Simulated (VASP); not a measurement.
# Mg (P6_3/mmc) in VASP: single point with PBE

Aim: the single point of Mg with PBE.

All numbers are computed with VASP 6.6.1; they aren't measurements. Logs are shortened: lines on timing, memory, paths and dates and some standing lists are left out, and cuts for length are marked.

## Step 1: The cell of the first run

Symmetry: P6_3/mmc, No. 194, hexagonal system. Conventional cell: a = 3.200 Å, b = 3.200 Å, c = 5.178 Å, α = 90.00°, β = 90.00°, γ = 120.00°. Within 4.2 Å of Mg (site symmetry -6m2) lie 12 Mg at 3.18 to 3.20 Å.

## Step 2: Single point, PBE

Input file INCAR:

```
PREC = Accurate ; ENCUT = 600
EDIFF = 1E-6 ; ISMEAR = -1
SIGMA = 0.05 ; LREAL = False
LASPH = True ; NELM = 120
ALGO = Normal ; ISIF = 2
LWAVE = False ; LCHARG = False
GGA = PE ; NBANDS = 9
GGA_COMPAT = False
```

Input file KPOINTS:

```
Automatic mesh
0
Gamma
  16 16 9
```

Input file POSCAR:

```
Mg
1.0
    3.1998719907      0.0000000000      0.0000000000
   -1.5999359954      2.7711704328      0.0000000000
    0.0000000000      0.0000000000      5.1784189975
Mg
2
Direct
    0.3333333333      0.6666666667      0.2500000000
    0.6666666667      0.3333333333      0.7500000000
```

Potentials or basis: VASP PAW PBE potentials, release 64 (Mg).

Run with:

```console
$ cat potpaw_PBE.64/Mg/POTCAR > POTCAR
$ mpirun -np 1 vasp_std > vasp.out
```

OUTCAR:

```text
PREC = Accurate
   ENCUT = 600
   EDIFF = 1E-6
   ISMEAR = -1
   LREAL = False
   LASPH = True
   NELM = 120
   ISIF = 2
   GGA = PE

 ion  position               nearest neighbor table
   1  0.333  0.667  0.250-   2 3.18   2 3.18   2 3.18   2 3.18   2 3.18   2 3.18
   2  0.667  0.333  0.750-   1 3.18   1 3.18   1 3.18   1 3.18   1 3.18   1 3.18

  LATTYP: Found a hexagonal cell.
 ALAT       =     3.1998719907
 C/A-ratio  =     1.6183206742

  Lattice vectors:

 A1 = (   3.1998719907,   0.0000000000,   0.0000000000)
 A2 = (  -1.5999359954,   2.7711704328,   0.0000000000)
 A3 = (   0.0000000000,   0.0000000000,   5.1784189975)

Analysis of symmetry for initial positions (statically):
=====================================================================
 Subroutine PRICEL returns:
 Original cell was already a primitive cell.

 Routine SETGRP: Setting up the symmetry group for a
 hexagonal supercell.

 Subroutine GETGRP returns: Found 24 space group operations
 (whereof 12 operations were pure point group operations)
 out of a pool of 24 trial point group operations.

The static configuration has the point symmetry D_3d.
 The point group associated with its full space group is D_6h.

Analysis of symmetry for dynamics (positions and initial velocities):
=====================================================================
 Subroutine PRICEL returns:
 Original cell was already a primitive cell.

 Routine SETGRP: Setting up the symmetry group for a
 hexagonal supercell.

 Subroutine GETGRP returns: Found 24 space group operations
 (whereof 12 operations were pure point group operations)
 out of a pool of 24 trial point group operations.

The dynamic configuration has the point symmetry D_3d.
 The point group associated with its full space group is D_6h.

 Subroutine INISYM returns: Found 24 space group operations
 (whereof 12 operations are pure point group operations),
 and found     1 'primitive' translations

----------------------------------------------------------------------------------------

                                     Primitive cell

  volume of cell :      45.9191

  direct lattice vectors                    reciprocal lattice vectors
     3.199871991  0.000000000  0.000000000     0.312512501  0.180429177  0.000000000
    -1.599935995  2.771170433  0.000000000     0.000000000  0.360858354  0.000000000
     0.000000000  0.000000000  5.178418997     0.000000000  0.000000000  0.193109132

  length of vectors
     3.199871991  3.199871991  5.178418997     0.360858354  0.360858354  0.193109132

  position of ions in fractional coordinates (direct lattice)
     0.333333333  0.666666667  0.250000000
     0.666666667  0.333333333  0.750000000

  ion indices of the primitive-cell ions
   primitive index   ion index
                 1           1
                 2           2

----------------------------------------------------------------------------------------

 KPOINTS: Automatic mesh

Automatic generation of k-mesh.
 Grid dimensions read from file:
 generate k-points for:   16   16    9

 Generating k-lattice:

  Cartesian coordinates                     Fractional coordinates (reciprocal lattice)
     0.019532031  0.011276824  0.000000000     0.062500000  0.000000000  0.000000000
     0.000000000  0.022553647  0.000000000     0.000000000  0.062500000  0.000000000
     0.000000000  0.000000000  0.021456570     0.000000000  0.000000000  0.111111111

  Length of vectors
     0.022553647  0.022553647  0.021456570

  Shift w.r.t. Gamma in fractional coordinates (k-lattice)
     0.000000000  0.000000000  0.000000000

 Subroutine IBZKPT returns following result:
 ===========================================

 Found    150 irreducible k-points:

 Following reciprocal coordinates:
            Coordinates               Weight
  0.000000  0.000000  0.000000      1.000000
  0.062500  0.000000  0.000000      6.000000
  0.125000  0.000000  0.000000      6.000000
  0.187500  0.000000  0.000000      6.000000
  0.250000  0.000000  0.000000      6.000000
  0.312500  0.000000  0.000000      6.000000
[... 16 lines left out ...]
  0.187500  0.187500  0.000000      6.000000
  0.250000  0.187500  0.000000     12.000000
 [... further k-points ...]
   k-points           NKPTS =    150   k-points in BZ     NKDIM =    150   number of bands    NBANDS=      9
   number of dos      NEDOS =    301   number of ions     NIONS =      2
   total plane-waves  NPLWV =  32928
   dimension x,y,z NGX =    28 NGY =   28 NGZ =   42
   dimension x,y,z NGXF=    56 NGYF=   56 NGZF=   84
   ions per type =               2
   NGX,Y,Z   is equivalent  to a cutoff of  14.55, 14.55, 13.48 a.u.
   NGXF,Y,Z  is equivalent  to a cutoff of  29.09, 29.09, 26.97 a.u.
 SYSTEM =  unknown system
   PREC   = accura    normal or accurate (medium, high low for compatibility)
   ISTART =      0    job   : 0-new  1-cont  2-samecut
   ICHARG =      2    charge: 1-file 2-atom 10-const
   ISPIN  =      1    spin polarized calculation?
   LNONCOLLINEAR =      F non collinear calculations
   LSORBIT =      F    spin-orbit coupling
   LASPH  =      T    aspherical Exc in radial PAW
   ENCUT  =  600.0 eV  44.10 Ry    6.64 a.u.   6.39  6.39 10.34*2*pi/ulx,y,z
   NELM   =    120;   NELMIN=  2; NELMDL= -5     # of ELM steps
   EDIFF  = 0.1E-05   stopping-criterion for ELM
   LREAL  =      F    real-space projection
   EDIFFG = 0.1E-04   stopping-criterion for IOM
   NSW    =      0    number of steps for IOM
   IBRION =     -1    ionic relax: 0-MD 1-quasi-New 2-CG
   NFREE  =      0    steps in history (QN), initial steepest desc. (CG)
   ISIF   =      2    stress and relaxation
   ISYM   =      2    0-nonsym 1-usesym 2-fastsym
   POTIM  = 0.5000    time-step for ionic-motion
   TEBEG  =    0.0;   TEEND  =   0.0 temperature during run
   PSTRESS=    0.0 pullay stress
   NELECT =       4.0000    total number of electrons
   NUPDOWN=      -1.0000    fix difference up-down
   EMIN   =  10.00;   EMAX   =-10.00  energy-range for DOS
   EFERMI =   0.00;   METHOD = LEGACY
   ISMEAR =    -1;   SIGMA  =   0.05  broadening in eV -4-tet -1-fermi 0-gaus
   EFERMI_NEDOS =   21; number of points for ismear=-14 and -15
   IALGO  =     38    algorithm
   IMIX   =      4    mixing-type and parameters
     AMIX     =   0.40;   BMIX     =  1.00
     AMIX_MAG =   1.60;   BMIX_MAG =  1.00
  volume/ion in A,a.u.               =      22.96       154.94
  Fermi-wavevector in a.u.,A,eV,Ry     =   0.725711  1.371395  7.165600  0.526657
  Thomas-Fermi vector in A             =   1.816502
   LORBIT       =      0    0 simple, 1 ext, 2 COOP (PROOUT), +10 PAW based schemes
   GGA     = PE    functional components
   LHFCALC =     F    Hartree Fock is set to
   AEXX    =    0.0000 exact exchange contribution
   IVDW    =     0    specifies the selected vdW correction
   LEPSILON=     F    determine dielectric tensor
   LRPA    =     F    only Hartree local field effects (RPA)
 non-spin polarized calculation
  energy-cutoff  :      600.00
  volume of cell :       45.92
 maximum number of plane-waves:      1558
 NGX is ok and might be reduce to    28

 number of electron       4.0000000 magnetization

 Free energy of the ion-electron system (eV)
  ---------------------------------------------------
  ext. energy  EPLUGINS =         0.00000000
  ---------------------------------------------------
  free energy    TOTEN  =        -3.01146517 eV

  energy without entropy =       -3.00381439  energy(sigma->0) =       -3.00763978

 E-fermi :   2.6473     XC(G=0):  -8.4907

 val. band max:        2.6182936955   @ k =   0.3125   0.3125   0.2222
 cond. band min:       2.6523838300   @ k =   0.2500   0.1875   0.1111
 fundamental gap:      0.0340901345
 Fermi energy:         2.6472679080

 k-point     1 :       0.0000    0.0000    0.0000
  band No.  band energies     occupation
      1      -4.2983      2.00000
      2       0.9661      2.00000
      3       1.4209      2.00000
      4      13.5372      0.00000
      5      13.5372      0.00000
      6      13.6430      0.00000
      7      13.6430      0.00000
      8      14.4794      0.00000
      9      16.0206      0.00000

 k-point     2 :       0.0625    0.0000    0.0000
  band No.  band energies     occupation
      1      -4.2216      2.00000
      2       1.0362      2.00000
      3       1.4955      2.00000
      4      11.9044      0.00000
      5      12.6262      0.00000
      6      13.4202      0.00000
      7      14.6633      0.00000
      8      15.2202      0.00000
      9      16.5615      0.00000

 k-point     3 :       0.1250    0.0000    0.0000
  band No.  band energies     occupation
      1      -3.9917      2.00000
      2       1.2465      2.00000
      3       1.7179      2.00000
      4       9.9888      0.00000
      5      11.7898      0.00000
      6      12.5525      0.00000
      7      14.7165      0.00000
      8      15.1603      0.00000
      9      15.7251      0.00000

 k-point     4 :       0.1875    0.0000    0.0000
  band No.  band energies     occupation
      1      -3.6098      2.00000
      2       1.5972      2.00000
      3       2.0826      1.99998
      4       8.1414      0.00000
      5      11.0820      0.00000
      6      11.6189      0.00000
      7      12.8776      0.00000
      8      13.9908      0.00000
      9      15.6517      0.00000
[... 205 lines left out ...]
 k-point    22 :       0.4375    0.1250    0.0000
  band No.  band energies     occupation
      1       0.6984      2.00000
      2       0.7099      2.00000
      3       5.5042      0.00000
      4       5.7830      0.00000
      5       5.8762      0.00000
      6       6.1297      0.00000
      7       7.8486      0.00000
      8      11.3904      0.00000
      9      12.3407      0.00000

 k-point    23 :       0.1875    0.1875    0.0000
  band No.  band energies     occupation
      1      -2.2476      2.00000
      2       2.8616      0.02712
      3       3.2872      0.00001
      4       5.8381      0.00000
      5       6.3279      0.00000
      6      10.4826      0.00000
      7      11.1581      0.00000
      8      11.2603      0.00000
      9      12.1360      0.00000

 k-point    24 :       0.2500    0.1875    0.0000
  band No.  band energies     occupation
      1      -1.4994      2.00000
      2       3.5646      0.00000
      3       3.6523      0.00000
      4       4.6932      0.00000
      5       5.8274      0.00000
      6       9.1796      0.00000
      7      10.1107      0.00000
      8      10.4791      0.00000
      9      11.5120      0.00000

 [... further k-points ...]

------------------------ aborting loop because EDIFF is reached ----------------------------------------

  FORCE on cell =-STRESS in cart. coord.  units (eV):
  Direction    XX          YY          ZZ          XY          YZ          ZX
  --------------------------------------------------------------------------------------
  -------------------------------------------------------------------------------------
  Total       -0.0274479     -0.0274479     -0.0480472      0.0000000      0.0000000      0.0000000
  in kB       -0.9576923     -0.9576923     -1.6764325      0.0000000      0.0000000      0.0000000
  external PRESSURE =      -1.1972723 kB  Pullay stress =       0.0000000 kB

 VOLUME and BASIS-vectors are now :
 -----------------------------------------------------------------------------
  energy-cutoff  :      600.00
  volume of cell :       45.92
      direct lattice vectors                 reciprocal lattice vectors
     3.199871991  0.000000000  0.000000000     0.312512501  0.180429177  0.000000000
    -1.599935995  2.771170433  0.000000000     0.000000000  0.360858354  0.000000000
     0.000000000  0.000000000  5.178418997     0.000000000  0.000000000  0.193109132

 POSITION                                       TOTAL-FORCE (eV/Angst)
 -----------------------------------------------------------------------------------
     -0.00000      1.84745      1.29460        -0.000000      0.000000      0.000000
      1.59994      0.92372      3.88381         0.000000     -0.000000      0.000000
 -----------------------------------------------------------------------------------
    total drift:                                0.000000     -0.000000      0.000000

  FREE ENERGIE OF THE ION-ELECTRON SYSTEM (eV)
  ---------------------------------------------------
  free  energy   TOTEN  =        -3.0114651680 eV

  energy  without entropy=       -3.0038143893  energy(sigma->0) =       -3.00763978
```

Wall time 44 s (1 thread of Intel Xeon 8481C, shared host); peak memory 0.22 GiB.

What came out:

| Property | Result |
| --- | --- |
| Free energy | -3.0115 eV |
| Pressure | -0.1 GPa |
| Band gap on the k mesh | zero (bands 2 and 3 overlap by 2.20 eV) |

Levels at points of the mesh, in eV from the Fermi level:
```
           k point  band 1  band 2  band 3  band 4  band 5  band 6
(0.00, 0.00, 0.00)   -6.95   -1.68   -1.23   10.89   10.89   11.00
(0.50, 0.00, 0.00)   -2.16   -2.16    2.65    3.01    3.29    3.69
```

The gap in the log of VASP goes by the Fermi energy; the results here count the filled bands.